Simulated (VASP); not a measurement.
Here is a VASP 6.6.1 calculation.

INCAR

```
SYSTEM = LiNbO3
ALGO = Normal ; EDIFF = 1E-6
ENCUT = 520 ; GGA = PE
ISIF = 2 ; ISMEAR = 0
LASPH = .True. ; LCHARG = .False.
LREAL = .False. ; LWAVE = .False.
NBANDS = 45 ; NELM = 100
PREC = Accurate ; SIGMA = 0.05
```

KPOINTS

```
k-points
0
Gamma
  6 6 6
  0 0 0
```

POSCAR

```
LiNbO3
1.0
    2.4287000000      1.4022105988      4.5984740720
   -2.4287000000      1.4022105988      4.5984740720
    0.0000000000     -2.8044211975      4.5984740721
Li Nb O
2 2 6
Direct
    0.2500000000      0.2500000000      0.2500000000
    0.7500000000      0.7500000000      0.7500000000
    0.0000000000      0.0000000000      0.0000000000
    0.5000000000      0.5000000000      0.5000000000
    0.1303353734      0.3696646266      0.7500000000
    0.7500000000      0.1303353734      0.3696646266
    0.3696646266      0.7500000000      0.1303353734
    0.8696646266      0.6303353734      0.2500000000
    0.2500000000      0.8696646266      0.6303353734
    0.6303353734      0.2500000000      0.8696646266
```

Potentials or basis: VASP PAW PBE potentials, release 64 (Li_sv, Nb_sv, O).

The run is started by

```sh
$ cat potpaw_PBE.64/Li_sv/POTCAR potpaw_PBE.64/Nb_sv/POTCAR potpaw_PBE.64/O/POTCAR > POTCAR
$ mpirun -np 1 vasp_std > vasp.out
```

**Question.** What does it give for the band gap on the k mesh?

**Answer.** 2.83 eV (least direct gap 2.99 eV).

**Question.** Predict the largest force.

**Answer.** 1.330 eV/Å.

Forces in eV/Å, atoms in the order of the input:
```
Li   0.000  0.000  0.000
Li   0.000  0.000  0.000
Nb   0.000  0.000  0.000
Nb   0.000  0.000  0.000
O   -1.330  0.000  0.000
O    0.665 -1.152  0.000
O    0.665  1.152  0.000
O    1.330  0.000  0.000
O   -0.665  1.152  0.000
O   -0.665 -1.152  0.000
```

Caveat: forces of over 1 eV/Å act on the atoms, so gaps and moduli don't describe the material at rest. A k mesh can miss the band edges.

A run of the PBE single point behind this (10 atoms in its input) took 2.4 min of wall time on one MPI rank of Intel Xeon Platinum 8488C (Sapphire Rapids). The host was shared, so the time is rough.
